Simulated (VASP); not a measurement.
**AlPt (an interface model): single point with PBEsol**

The system is AlPt (an interface model).

```
Pt Al
1.0
     2.77049    0.00000    0.00000
     0.00000    2.77049    0.00000
    13.88339   13.88339   19.98273
Pt Al
5 5
Direct
  0.37461 0.37461 0.02502
  0.38334 0.38334 0.12306
  0.39206 0.39206 0.22109
  0.40078 0.40078 0.31913
  0.40951 0.40951 0.41717
  0.40951 0.40951 0.51717
  0.40078 0.40078 0.61913
  0.39206 0.39206 0.72109
  0.38334 0.38334 0.82306
  0.37461 0.37461 0.92502
```

```
Program             : VASP 6.6.1
Task                : single point
Functional          : PBEsol
Potentials or basis : VASP PAW PBE potentials, release 64 (Pt, Al)
Cutoff              : 400 eV
k mesh              : 12 × 12 × 2
Occupations         : gaussian, width 0.1 eV
Spin                : no spin polarisation
```

* Pressure: -1.0 GPa
* Largest force: 2.030 eV/Å
* Band gap on the k mesh: zero (an odd number of electrons rules out a gap without spin polarisation)

Forces on the atoms (eV/Å):
```
Pt   0.000  0.000 -2.030
Pt  -0.001 -0.001  0.446
Pt   0.000  0.000  0.000
Pt   0.001  0.001 -0.446
Pt   0.000  0.000  2.030
Al   0.005  0.005 -1.491
Al   0.000  0.000  0.020
Al   0.000  0.000  0.000
Al   0.000  0.000 -0.020
Al  -0.005 -0.005  1.491
```

Stress tensor (GPa, compression positive):
```
 0.62  0.04 -0.08
 0.04  0.62 -0.08
-0.08 -0.08 -4.12
```

Levels at points of the mesh, in eV from the Fermi level:
```csv
k point,band 30,band 31,band 32,band 33,band 34,band 35,band 36,band 37
"(0.00, 0.00, 0.00)",-0.85,-0.42,-0.07,0.04,0.07,0.07,0.59,3.97
"(0.50, 0.00, 0.00)",-1.04,-0.32,-0.25,-0.25,-0.23,-0.23,0.62,1.48
"(0.50, 0.50, 0.00)",0.45,0.45,0.45,0.53,0.53,0.55,1.26,1.79
"(0.00, 0.00, 0.50)",-0.85,-0.70,-0.42,-0.07,0.07,0.07,1.24,3.65
"(0.50, 0.00, 0.50)",-1.09,-1.04,-0.78,-0.25,-0.23,0.75,0.89,0.95
"(0.50, 0.50, 0.50)",0.45,0.45,0.51,0.53,0.53,0.55,0.95,0.95
```

Wall time 11 min on 1 thread of Oxide Virtual Turin-like Processor, on a shared host, peak memory 0.4 GiB.

Caveat: the PAW data sets were made with another functional, which shifts forces and pressure a little; spin-orbit coupling is left out, which moves the levels of the heavy elements.
